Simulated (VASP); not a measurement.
A run of VASP 6.6.1:

Contents of INCAR:

```
PREC = Accurate ; ENCUT = 600
EDIFF = 1E-6 ; ISMEAR = -1
SIGMA = 0.105 ; LREAL = False
LASPH = True ; NELM = 120
ALGO = Normal ; ISIF = 2
LWAVE = False ; LCHARG = False
GGA = PE ; NBANDS = 54
GGA_COMPAT = False
```

KPOINTS

```
Automatic mesh
0
Gamma
  3 3 5
```

The input POSCAR:

```
NiSbW
1.0
    3.2090710000      5.5582680000      0.0000000000
   -3.2090710000      5.5582680000      0.0000000000
    0.0000000000      0.0000000000      4.0560990000
Ni W Sb
3 3 3
Direct
    0.2503400000      0.7496600000      0.0000000000
    0.7496600000      0.0000000000      0.0000000000
    0.0000000000      0.2503400000      0.0000000000
    0.5864700000      0.4135300000      0.5000000000
    0.4135300000      0.0000000000      0.5000000000
    0.0000000000      0.5864700000      0.5000000000
    0.3333300000      0.3333400000      0.0000000000
    0.6666700000      0.6666600000      0.0000000000
    0.0000000000      0.0000000000      0.5000000000
```

Potentials or basis: VASP PAW PBE potentials, release 64 (Ni, W_sv, Sb).

The run is started by

```sh
$ cat potpaw_PBE.64/Ni/POTCAR potpaw_PBE.64/W_sv/POTCAR potpaw_PBE.64/Sb/POTCAR > POTCAR
$ mpirun -np 1 vasp_std > vasp.out
```

Hardware: 1 thread of Intel Xeon 8481C, on a shared host.

Problem. How long does it take, and how much memory?

Solution. Run time: 3.2 min on 1 thread of Intel Xeon 8481C, on a shared host, peak memory 0.35 GiB. Counts: scf iterations 16, k points 12.
